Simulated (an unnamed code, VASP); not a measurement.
# ScAl2: VASP beside the unnamed code

POSCAR

```
ScAl2
1.0
   -0.0394514353      3.7305314630      3.7455902361
    3.7689344287     -0.0506590213      3.7567978222
    3.7709858887      3.7437905091     -0.0527104813
Sc Al
2 4
Direct
    0.5227941618      0.4986130679      0.4881348473
    0.7298280312      0.7588573922      0.7540102219
    0.1031493139      0.1186973092      0.1398684433
    0.6292448432      0.1420895101      0.0902557737
    0.1282378531      0.5969920162      0.1350130824
    0.1444938371      0.1635542221      0.6380465752
```

The input INCAR.step1:

```
  ALGO = Normal
  EDIFF = 1E-4
  ENCUT = 520
  GGA = PE
  ISMEAR = 0
  LASPH = T
  LCHARG = F
  LREAL = F
  LWAVE = T
  NBANDS = 26
  NELM = 60
  PREC = Accurate
  SIGMA = 0.1
```

INCAR.step2

```
  ALGO = Normal
  EDIFF = 1E-6
  ENCUT = 520
  ISIF = 2
  ISMEAR = 0
  ISTART = 1
  LASPH = T
  LCHARG = T
  LELF = T
  LMIXTAU = T
  LREAL = F
  LVHAR = T
  LWAVE = F
  METAGGA = R2SCAN
  NBANDS = 26
  NELM = 60
  PREC = Accurate
  SIGMA = 0.1
```

File KPOINTS:

```
k-points
0
Gamma
  2 2 2
```

Input for the unnamed code:

```yaml
crystal:
  lattice:
    - [-0.0394514353, 3.730531463, 3.7455902361]
    - [3.7689344287, -0.0506590213, 3.7567978222]
    - [3.7709858887, 3.7437905091, -0.0527104813]
  atoms:
    - { symbol: Sc, position: [0.5227941618, 0.4986130679, 0.4881348473] }
    - { symbol: Sc, position: [0.7298280312, 0.7588573922, 0.7540102219] }
    - { symbol: Al, position: [0.1031493139, 0.1186973092, 0.1398684433] }
    - { symbol: Al, position: [0.6292448432, 0.1420895101, 0.0902557737] }
    - { symbol: Al, position: [0.1282378531, 0.5969920162, 0.1350130824] }
    - { symbol: Al, position: [0.1444938371, 0.1635542221, 0.6380465752] }
basis:
  ecutwfc: 500
kpoints:
  mp_grid: { grid: [2, 2, 2] }
hamiltonian:
  xc: r2scan
scf:
  occupations: { method: gaussian, width: 0.1 }
output:
  forces: true
  stress: true
  eigenvalues: true
```

Change from the starting cell: kmesh displaced: [2, 2, 2] Gamma-centred.

Alike in both runs: task single point; functional r2SCAN; k mesh 2 × 2 × 2; occupations gaussian, width 0.1 eV; no spin polarisation.

```csv
,VASP,unnamed code
version,VASP 6.6.1,unnamed code
potentials or method,"VASP PAW PBE potentials, release 64 (Sc_sv, Al), cutoff 520 eV","scalar-relativistic, plane waves, PAW"
valence electrons in the cell,34,34
```

The unnamed code gave:

- gap on the k mesh at the Fermi level (eV): none
- pressure (GPa): 2.8
- traceless stress, the component that is largest in VASP (GPa): 1.58
- rms of the force components (eV/Å): 0.667

Problem. Which values does VASP return?

Solution. gap on the k mesh at the Fermi level (eV): none; pressure (GPa): 2.8; traceless stress, the component that is largest in VASP (GPa): 1.57; rms of the force components (eV/Å): 0.665.

VASP's potentials were made for PBE, not for r2SCAN. Atom by atom the forces differ by 0.004 eV/Å (rms over components). A gap of «none» marks a metal or a gap that the smearing closes. The functional is the same, so the differences come from potentials, cutoffs and numerics.

The k mesh is coarse, so the values compare programs but aren't converged.

Run times:

|  | VASP | unnamed code |
| --- | --- | --- |
| wall time | not given | 19 s |
| run on | 1 core | 1 thread |
| processor | AMD EPYC 7R43 (Zen 3) | Intel Xeon at 2.5 GHz (Skylake/Cascade Lake) |
| launch command | `mpirun -np 1 vasp_std > vasp.out` | `dft run input.yaml --threads 1 --pin off --max-ram 2560MiB --backend cpu --events-out ev --progress --plain --runs-dir out` |

Each time is that of a single run on a host shared with other jobs, which can slow it. A time includes anything else that the run computed. The unnamed code was a development build.
